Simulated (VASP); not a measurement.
## CoPtO2: single point with PBE

CoPtO2:

```
CELL_PARAMETERS angstrom
1.38457 0.79938 5.87167
-1.38457 0.79938 5.87167
0.00000 -1.59877 5.87167
ATOMIC_POSITIONS crystal
Co 0.50000 0.50000 0.50000
Pt 0.00000 0.00000 0.00000
O 0.88765 0.88765 0.88765
O 0.11235 0.11235 0.11235
```

This cell differs from its parent crystal: strain -0.030 along x and y, -0.015 along z.

```json
{
  "Program": "VASP 6.6.1",
  "Task": "single point",
  "Functional": "PBE",
  "Potentials or basis": "VASP PAW PBE potentials, release 64 (Co, Pt, O)",
  "Cutoff": "520 eV",
  "k mesh": "18 × 18 × 18",
  "Occupations": "gaussian, width 0.15 eV",
  "Spin": "no spin polarisation"
}
```

The pressure is 21.3 GPa and the largest force is 0.393 eV/Å. The band gap on the k mesh is zero (an odd number of electrons rules out a gap without spin polarisation).

Forces in eV/Å, atoms in the order of the input:
```
Co   0.000  0.000  0.000
Pt   0.000  0.000  0.000
O    0.000  0.000  0.393
O    0.000  0.000 -0.393
```

Stress tensor (GPa, compression positive):
```
21.45  0.00  0.00
 0.00 21.45  0.00
 0.00  0.00 21.07
```

Levels at points of the mesh, in eV from the Fermi level:
```csv
k point,band 14,band 15,band 16,band 17,band 18,band 19
"(0.00, 0.00, 0.00)",-1.75,-1.75,-1.75,1.91,1.91,2.90
"(0.50, 0.00, 0.00)",-1.15,0.09,1.10,1.34,1.36,2.40
"(0.50, 0.50, 0.00)",-1.18,0.09,0.20,1.79,2.36,2.38
"(0.50, 0.50, 0.50)",-1.04,-0.84,-0.84,1.45,1.45,4.02
```

Wall time 73 min on 1 thread of Oxide Virtual Turin-like Processor (shared host), peak memory 0.75 GiB.

Caveat: the cell differs from its parent crystal (strain -0.030 along x and y, -0.015 along z); the cell stands under pressure; spin-orbit coupling is left out, which moves the levels of the heavy elements; an odd number of electrons without spin polarisation forces a metal; a magnetic or distorted state may lie lower; the run has no spin polarisation; semilocal functionals often make such compounds metallic where correlation or magnetic order opens a gap, which also shifts bond lengths. Spin polarisation is off, so any magnetic state and its effect on volume and gap are missing.
